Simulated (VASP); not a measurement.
# In3Se (Pm-3m) in VASP: further runs

In3Se is run at these levels: PBEsol+D4, PBEsol; tasks: relaxation of cell and atoms, single point.

Program: VASP 6.6.1. These are calculated values, not measurements. Logs are shortened: lines on timing, memory, paths and dates and some standing lists are left out, and cuts for length are marked.

## Step 1: The cell of the first run

It takes space group Pm-3m (No. 221, cubic). Conventional cell: a = 4.804 Å, b = 4.804 Å, c = 4.804 Å, α = 90.00°, β = 90.00°, γ = 90.00°. Within 4.5 Å of In (site symmetry 4/mmm) lie 8 In at 3.40 Å and 4 Se at 3.40 Å. Within 4.5 Å of Se (site symmetry m-3m) lie 12 In at 3.40 Å.

## Step 2: Relaxation of cell and atoms, PBEsol+D4

Contents of INCAR:

```
PREC     = Accurate       # precision mode
ENCUT    = 600            # plane-wave cutoff, eV
EDIFF    = 1E-7           # SCF threshold, eV
ISMEAR   = 0              # smearing method
SIGMA    = 0.1            # smearing width, eV
LREAL    = False          # projectors in reciprocal space
LASPH    = True           # aspherical terms in the spheres
NELM     = 80             # most SCF steps
ALGO     = Normal         # electronic algorithm
ISIF     = 3              # what is computed and relaxed
LWAVE    = False          # write WAVECAR
LCHARG   = False          # write CHGCAR
GGA      = PS             # functional
IVDW     = 13             # dispersion correction
IBRION   = 2              # ionic algorithm
NSW      = 80             # ionic steps
EDIFFG   = -0.01          # ionic threshold
```

Contents of KPOINTS:

```
regular mesh
0
Gamma
  10 10 10
```

Contents of POSCAR:

```
In3Se
1.0
    4.8037580000      0.0000000000      0.0000000000
    0.0000000000      4.8037580000      0.0000000000
    0.0000000000      0.0000000000      4.8037580000
In Se
3 1
Direct
    0.0000000000      0.5000000000      0.5000000000
    0.5000000000      0.0000000000      0.5000000000
    0.5000000000      0.5000000000      0.0000000000
    0.0000000000      0.0000000000      0.0000000000
```

Potentials or basis: VASP PAW PBE potentials, release 64 (In_d, Se).

Command:

```
$ cat potpaw_PBE.64/In_d/POTCAR potpaw_PBE.64/Se/POTCAR > POTCAR
$ mpirun -np 1 vasp_std > vasp.out
```

OUTCAR:

```text
PREC = Accurate
   ENCUT = 600
   EDIFF = 1E-7
   ISMEAR = 0
   LREAL = False
   LASPH = True
   NELM = 80
   ISIF = 3
   GGA = PS
   IVDW = 13
   IBRION = 2
   NSW = 80
   EDIFFG = -0.01

 ion  position               nearest neighbor table
   1  0.000  0.500  0.500-   2 3.40   3 3.40   4 3.40   3 3.40   4 3.40   2 3.40   4 3.40   4 3.40
                             2 3.40   3 3.40   3 3.40   2 3.40
   2  0.500  0.000  0.500-   1 3.40   3 3.40   4 3.40   3 3.40   4 3.40   1 3.40   3 3.40   3 3.40
                             1 3.40   4 3.40   4 3.40   1 3.40
   3  0.500  0.500  0.000-   1 3.40   2 3.40   4 3.40   1 3.40   2 3.40   2 3.40   4 3.40   2 3.40
                             1 3.40   4 3.40   1 3.40   4 3.40
   4  0.000  0.000  0.000-   1 3.40   2 3.40   3 3.40   1 3.40   2 3.40   1 3.40   3 3.40   1 3.40
                             2 3.40   3 3.40   2 3.40   3 3.40

  LATTYP: Found a simple cubic cell.
 ALAT       =     4.8037580000

  Lattice vectors:

 A1 = (   4.8037580000,   0.0000000000,   0.0000000000)
 A2 = (   0.0000000000,   4.8037580000,   0.0000000000)
 A3 = (   0.0000000000,   0.0000000000,   4.8037580000)

Analysis of symmetry for initial positions (statically):
=====================================================================
 Subroutine PRICEL returns:
 Original cell was already a primitive cell.

 Routine SETGRP: Setting up the symmetry group for a
 simple cubic supercell.

 Subroutine GETGRP returns: Found 48 space group operations
 (whereof 48 operations were pure point group operations)
 out of a pool of 48 trial point group operations.

The static configuration has the point symmetry O_h .

Analysis of symmetry for dynamics (positions and initial velocities):
=====================================================================
 Subroutine PRICEL returns:
 Original cell was already a primitive cell.

 Routine SETGRP: Setting up the symmetry group for a
 simple cubic supercell.

 Subroutine GETGRP returns: Found 48 space group operations
 (whereof 48 operations were pure point group operations)
 out of a pool of 48 trial point group operations.

The dynamic configuration has the point symmetry O_h .

 Subroutine INISYM returns: Found 48 space group operations
 (whereof 48 operations are pure point group operations),
 and found     1 'primitive' translations

----------------------------------------------------------------------------------------

                                     Primitive cell

  volume of cell :     110.8520

  direct lattice vectors                    reciprocal lattice vectors
     4.803758000  0.000000000  0.000000000     0.208170353  0.000000000  0.000000000
     0.000000000  4.803758000  0.000000000     0.000000000  0.208170353  0.000000000
     0.000000000  0.000000000  4.803758000     0.000000000  0.000000000  0.208170353

  length of vectors
     4.803758000  4.803758000  4.803758000     0.208170353  0.208170353  0.208170353

  position of ions in fractional coordinates (direct lattice)
     0.000000000  0.500000000  0.500000000
     0.500000000  0.000000000  0.500000000
     0.500000000  0.500000000  0.000000000
     0.000000000  0.000000000  0.000000000

  ion indices of the primitive-cell ions
   primitive index   ion index
                 1           1
                 2           2
                 3           3
                 4           4

----------------------------------------------------------------------------------------

 KPOINTS: regular mesh

Automatic generation of k-mesh.
 Grid dimensions read from file:
 generate k-points for:   10   10   10

 Generating k-lattice:

  Cartesian coordinates                     Fractional coordinates (reciprocal lattice)
     0.020817035  0.000000000  0.000000000     0.100000000  0.000000000  0.000000000
     0.000000000  0.020817035  0.000000000     0.000000000  0.100000000  0.000000000
     0.000000000  0.000000000  0.020817035     0.000000000  0.000000000  0.100000000

  Length of vectors
     0.020817035  0.020817035  0.020817035

  Shift w.r.t. Gamma in fractional coordinates (k-lattice)
     0.000000000  0.000000000  0.000000000

 Subroutine IBZKPT returns following result:
 ===========================================

 Found     56 irreducible k-points:

 Following reciprocal coordinates:
            Coordinates               Weight
  0.000000  0.000000  0.000000      1.000000
  0.100000  0.000000  0.000000      6.000000
  0.200000  0.000000  0.000000      6.000000
  0.300000  0.000000  0.000000      6.000000
  0.400000  0.000000  0.000000      6.000000
  0.500000  0.000000  0.000000      3.000000
[... 16 lines left out ...]
  0.200000  0.100000  0.100000     24.000000
  0.300000  0.100000  0.100000     24.000000
 [... further k-points ...]
   k-points           NKPTS =     56   k-points in BZ     NKDIM =     56   number of bands    NBANDS=     27
   number of dos      NEDOS =    301   number of ions     NIONS =      4
   total plane-waves  NPLWV =  64000
   dimension x,y,z NGX =    40 NGY =   40 NGZ =   40
   dimension x,y,z NGXF=    80 NGYF=   80 NGZF=   80
   ions per type =               3   1
   NGX,Y,Z   is equivalent  to a cutoff of  13.84, 13.84, 13.84 a.u.
   NGXF,Y,Z  is equivalent  to a cutoff of  27.69, 27.69, 27.69 a.u.
 SYSTEM =  unknown system
   PREC   = accura    normal or accurate (medium, high low for compatibility)
   ISTART =      0    job   : 0-new  1-cont  2-samecut
   ICHARG =      2    charge: 1-file 2-atom 10-const
   ISPIN  =      1    spin polarized calculation?
   LNONCOLLINEAR =      F non collinear calculations
   LSORBIT =      F    spin-orbit coupling
   LASPH  =      T    aspherical Exc in radial PAW
   ENCUT  =  600.0 eV  44.10 Ry    6.64 a.u.   9.59  9.59  9.59*2*pi/ulx,y,z
   NELM   =     80;   NELMIN=  2; NELMDL= -5     # of ELM steps
   EDIFF  = 0.1E-06   stopping-criterion for ELM
   LREAL  =      F    real-space projection
   EDIFFG = -.1E-01   stopping-criterion for IOM
   NSW    =     80    number of steps for IOM
   IBRION =      2    ionic relax: 0-MD 1-quasi-New 2-CG
   NFREE  =      1    steps in history (QN), initial steepest desc. (CG)
   ISIF   =      3    stress and relaxation
   ISYM   =      2    0-nonsym 1-usesym 2-fastsym
   POTIM  = 0.5000    time-step for ionic-motion
   TEBEG  =    0.0;   TEEND  =   0.0 temperature during run
   PSTRESS=    0.0 pullay stress
   NELECT =      45.0000    total number of electrons
   NUPDOWN=      -1.0000    fix difference up-down
   EMIN   =  10.00;   EMAX   =-10.00  energy-range for DOS
   EFERMI =   0.00;   METHOD = LEGACY
   ISMEAR =     0;   SIGMA  =   0.10  broadening in eV -4-tet -1-fermi 0-gaus
   EFERMI_NEDOS =   21; number of points for ismear=-14 and -15
   IALGO  =     38    algorithm
   IMIX   =      4    mixing-type and parameters
     AMIX     =   0.40;   BMIX     =  1.00
     AMIX_MAG =   1.60;   BMIX_MAG =  1.00
  volume/ion in A,a.u.               =      27.71       187.02
  Fermi-wavevector in a.u.,A,eV,Ry     =   1.212173  2.290675 19.991897  1.469363
  Thomas-Fermi vector in A             =   2.347665
   LORBIT       =      0    0 simple, 1 ext, 2 COOP (PROOUT), +10 PAW based schemes
   GGA     = PS    functional components
   LHFCALC =     F    Hartree Fock is set to
   AEXX    =    0.0000 exact exchange contribution
   IVDW    =    13    specifies the selected vdW correction
   LEPSILON=     F    determine dielectric tensor
   LRPA    =     F    only Hartree local field effects (RPA)
 conjugate gradient relaxation of ions
 non-spin polarized calculation
 Gauss-broadening in eV      SIGMA  =   0.10
  energy-cutoff  :      600.00
  volume of cell :      110.85
 maximum number of plane-waves:      3751
 NGX is ok and might be reduce to    40

--------------------------------------- Ionic step        1  -------------------------------------------

 number of electron      44.9999999 magnetization

 Free energy of the ion-electron system (eV)
  ---------------------------------------------------
  ext. energy  EPLUGINS =         0.00000000
  ---------------------------------------------------
  free energy    TOTEN  =       -13.15740096 eV

  energy without entropy =      -13.14790664  energy(sigma->0) =      -13.15265380

 E-fermi :   5.7485     XC(G=0):  -9.9011

 val. band max:        5.7482142000   @ k =   0.4000   0.3000   0.1000
 cond. band min:       5.7519113116   @ k =   0.4000   0.2000   0.2000
 fundamental gap:      0.0036971116
 Fermi energy:         5.7485332646

 k-point     1 :       0.0000    0.0000    0.0000
  band No.  band energies     occupation
      1      -8.9013      2.00000
      2      -8.8945      2.00000
      3      -8.8945      2.00000
      4      -8.8945      2.00000
      5      -8.7718      2.00000
      6      -8.7718      2.00000
[... 19 lines left out ...]
     26       9.9562      0.00000
     27       9.9562      0.00000
[... 758 lines left out ...]
 POSITION                                       TOTAL-FORCE (eV/Angst)
 -----------------------------------------------------------------------------------
      0.00000      2.31927      2.31927        -0.000000     -0.000000      0.000000
      2.31927     -0.00000      2.31927        -0.000000     -0.000000      0.000000
      2.31927      2.31927      0.00000         0.000000      0.000000      0.000000
      0.00000      0.00000      0.00000         0.000000      0.000000      0.000000
 -----------------------------------------------------------------------------------
    total drift:                               -0.000000     -0.000000     -0.000000

  FREE ENERGIE OF THE ION-ELECTRON SYSTEM (eV)
  ---------------------------------------------------
  free  energy   TOTEN  =       -14.1222808666 eV

  energy  without entropy=      -14.1124921518  energy(sigma->0) =      -14.11738651

--------------------------------------- Ionic step        3  -------------------------------------------

 number of electron      44.9999990 magnetization

 Free energy of the ion-electron system (eV)
  ---------------------------------------------------
  ext. energy  EPLUGINS =         0.00000000
  ---------------------------------------------------
  free energy    TOTEN  =       -13.23513184 eV

  energy without entropy =      -13.22525695  energy(sigma->0) =      -13.23019439

 E-fermi :   6.9906     XC(G=0): -10.4394

 val. band max:        6.9576421435   @ k =   0.4000   0.0000   0.0000
 cond. band min:       7.0138754649   @ k =   0.4000   0.3000   0.1000
 fundamental gap:      0.0562333214
 Fermi energy:         6.9906303841

 k-point     1 :       0.0000    0.0000    0.0000
  band No.  band energies     occupation
      1      -7.8215      2.00000
      2      -7.7765      2.00000
      3      -7.7765      2.00000
      4      -7.7765      2.00000
      5      -7.6191      2.00000
      6      -7.6191      2.00000
[... 19 lines left out ...]
     26      11.4767      0.00000
     27      11.4767      0.00000
[... 716 lines left out ...]
 POSITION                                       TOTAL-FORCE (eV/Angst)
 -----------------------------------------------------------------------------------
      0.00000      2.31150      2.31150        -0.000000     -0.000000      0.000000
      2.31150     -0.00000      2.31150        -0.000000     -0.000000      0.000000
      2.31150      2.31150      0.00000         0.000000      0.000000      0.000000
      0.00000      0.00000      0.00000         0.000000      0.000000      0.000000
 -----------------------------------------------------------------------------------
    total drift:                               -0.000000     -0.000000     -0.000000

  FREE ENERGIE OF THE ION-ELECTRON SYSTEM (eV)
  ---------------------------------------------------
  free  energy   TOTEN  =       -14.1238446715 eV

  energy  without entropy=      -14.1139697880  energy(sigma->0) =      -14.11890723

 reached required accuracy - stopping structural energy minimisation
```

Run time: 7.5 min. Hardware: 1 thread of Intel Xeon 8481C, shared host; peak memory 0.38 GiB.

What came out:

```
Free energy                           : -14.1238 eV
Relaxed volume                        : 24.70 Å³/atom
Relaxed cell                          : a = 4.623 Å, b = 4.623 Å, c = 4.623 Å, α = 90.00°, β = 90.00°, γ = 90.00°
Space group after relaxing (to 0.1 Å) : Pm-3m (No. 221)
Energy gained by relaxing             : 43.4 meV/atom
Ionic steps                           : 3
Pressure after relaxing               : 0.0 GPa
Band gap on the k mesh                : zero (an odd number of electrons rules out a gap without spin polarisation)
Dispersion energy per atom            : -0.222 eV
```

Step by step:
| step | energy change (eV) | largest force (eV/Å) | pressure (GPa) | volume (Å³) |
| --- | --- | --- | --- | --- |
| 1 | 0.0000 | 0.0000 | -4.12 | 110.85 |
| 2 | -0.1721 | 0.0000 | -0.48 | 99.80 |
| 3 | -0.1736 | 0.0000 | -0.02 | 98.80 |

Final structure:
```yaml
crystal:
  lattice:
    - [4.62301, 0.00000, 0.00000]
    - [0.00000, 4.62301, 0.00000]
    - [0.00000, 0.00000, 4.62301]
  atoms:
    - { symbol: In, position: [0.00000, 0.50000, 0.50000] }
    - { symbol: In, position: [0.50000, 0.00000, 0.50000] }
    - { symbol: In, position: [0.50000, 0.50000, 0.00000] }
    - { symbol: Se, position: [0.00000, 0.00000, 0.00000] }
```

Levels at points of the mesh, in eV from the Fermi level:
```csv
k point,band 18,band 19,band 20,band 21,band 22,band 23,band 24,band 25,band 26,band 27
"(0.00, 0.00, 0.00)",-3.71,-3.71,-3.71,-2.01,-2.01,1.24,1.24,1.24,4.49,4.49
"(0.50, 0.00, 0.00)",-5.06,-2.75,-2.75,-1.26,-1.09,-0.24,-0.24,1.24,4.14,4.15
"(0.50, 0.50, 0.00)",-6.38,-6.08,-2.16,-1.00,-0.50,-0.50,1.70,1.77,1.77,2.03
"(0.50, 0.50, 0.50)",-4.75,-4.75,-4.39,-4.39,-4.39,-3.61,3.42,3.42,3.42,8.70
```

Caveat: the PAW data sets were made with another functional, which shifts forces and pressure a little; spin-orbit coupling is left out, which moves the levels of the heavy elements.

## Step 3: Single point, PBEsol, non-collinear spin, zero start, spin-orbit coupling

Contents of INCAR:

```
PREC = Accurate
ENCUT = 520
EDIFF = 1E-6
ISMEAR = 0
SIGMA = 0.1
LREAL = False
LASPH = True
NELM = 150
ALGO = Normal
ISIF = 2
LWAVE = False
LCHARG = False
MAGMOM = 0 0 0 0 0 0 0 0 0 0 0 0
LORBIT = 11
LSORBIT = True
GGA_COMPAT = False
LORBMOM = True
GGA = PS
NBANDS = 59
KPAR = 4
```

Contents of KPOINTS:

```
Automatic mesh
0
Gamma
  10 10 10
```

POSCAR is that of step 2.

Potentials or basis: VASP PAW PBE potentials, release 64 (In_d, Se).

Command:

```
$ cat potpaw_PBE.64/In_d/POTCAR potpaw_PBE.64/Se/POTCAR > POTCAR
$ mpirun -np 4 vasp_ncl > vasp.out
```

OUTCAR:

```text
PREC = Accurate
   ENCUT = 520
   EDIFF = 1E-6
   ISMEAR = 0
   LREAL = False
   LASPH = True
   NELM = 150
   ISIF = 2
   LORBIT = 11
   LSORBIT = True
   GGA = PS

 ion  position               nearest neighbor table
   1  0.000  0.500  0.500-   2 3.40   3 3.40   4 3.40   3 3.40   4 3.40   2 3.40   4 3.40   4 3.40
                             2 3.40   3 3.40   3 3.40   2 3.40
   2  0.500  0.000  0.500-   1 3.40   3 3.40   4 3.40   3 3.40   4 3.40   1 3.40   3 3.40   3 3.40
                             1 3.40   4 3.40   4 3.40   1 3.40
   3  0.500  0.500  0.000-   1 3.40   2 3.40   4 3.40   1 3.40   2 3.40   2 3.40   4 3.40   2 3.40
                             1 3.40   4 3.40   1 3.40   4 3.40
[... 1803 lines left out ...]
     0.0000000     0.0000000     0.0000000     0.0000000     0.0000000     0.0000000     0.0000000
     0.0000000     0.0000000     0.0000000     0.0000000     0.0000000     0.0000000     0.0000000
     0.0000000     0.0000000     0.0000000     0.0000000     0.0000000     0.0000000     0.0000000
     0.0000000     0.0000000     0.0000000     0.0000000     0.0000000     0.0000000     0.0000000

 total charge

# of ion       s       p       d       tot
------------------------------------------
    1        1.063   0.351   9.851  11.265
    2        1.063   0.351   9.851  11.265
    3        1.063   0.351   9.851  11.265
    4        1.498   2.192   0.016   3.707
--------------------------------------------------
tot          4.689   3.245  29.568  37.502

 magnetization (x)

# of ion       s       p       d       tot
------------------------------------------
    1       -0.000   0.000  -0.000  -0.000
    2        0.000   0.000  -0.000   0.000
    3       -0.000  -0.000   0.000  -0.000
    4        0.000   0.000   0.000   0.000
--------------------------------------------------
tot         -0.000   0.000  -0.000   0.000

 magnetization (y)

# of ion       s       p       d       tot
------------------------------------------
    1        0.000  -0.000  -0.000  -0.000
    2       -0.000   0.000   0.000  -0.000
    3        0.000   0.000  -0.000   0.000
    4        0.000   0.000  -0.000   0.000
--------------------------------------------------
tot          0.000   0.000   0.000   0.000

 magnetization (z)

# of ion       s       p       d       tot
------------------------------------------
    1        0.000  -0.000  -0.000   0.000
    2       -0.000  -0.000   0.000  -0.000
    3        0.000   0.000  -0.000   0.000
    4       -0.000   0.000   0.000  -0.000
--------------------------------------------------
tot          0.000  -0.000  -0.000   0.000
```

stdout:

```text
POSCAR found type information on POSCAR InSe
 POSCAR found :  2 types and       4 ions
 scaLAPACK will be used
 -----------------------------------------------------------------------------
|                                                                             |
|                                                                             |
|     You enforced a specific xc type in the INCAR file but a different       |
|     I HOPE YOU KNOW WHAT YOU ARE DOING!                                     |
|                                                                             |
 -----------------------------------------------------------------------------

 LDA part: xc-table for (Slater+PW92), standard interpolation
 POSCAR, INCAR and KPOINTS ok, starting setup
 FFT: planning ... GRIDC
 FFT: planning ... GRID_SOFT
 FFT: planning ... GRID
 WAVECAR not read
 entering main loop
```

Run time: 4.5 min. Hardware: 4 MPI ranks of Oxide Virtual Turin-like, shared host; peak memory 0.7 GiB.

Results:

```
Free energy                                           : -13.2697 eV
Pressure                                              : -3.0 GPa
Net moment                                            : 0.00 μB per cell
Valence electrons inside the program's atomic spheres : In 11.27; Se 3.71
```

Moments on the atoms (μB; x, y, z):
```
In  0.00 0.00 0.00
In  0.00 0.00 0.00
In  0.00 0.00 0.00
Se  0.00 0.00 0.00
```

Caveat: the cell stands under tension; the PAW data sets were made with another functional, which shifts forces and pressure a little.

The gap in the log of VASP goes by the Fermi energy; the results here count the filled bands.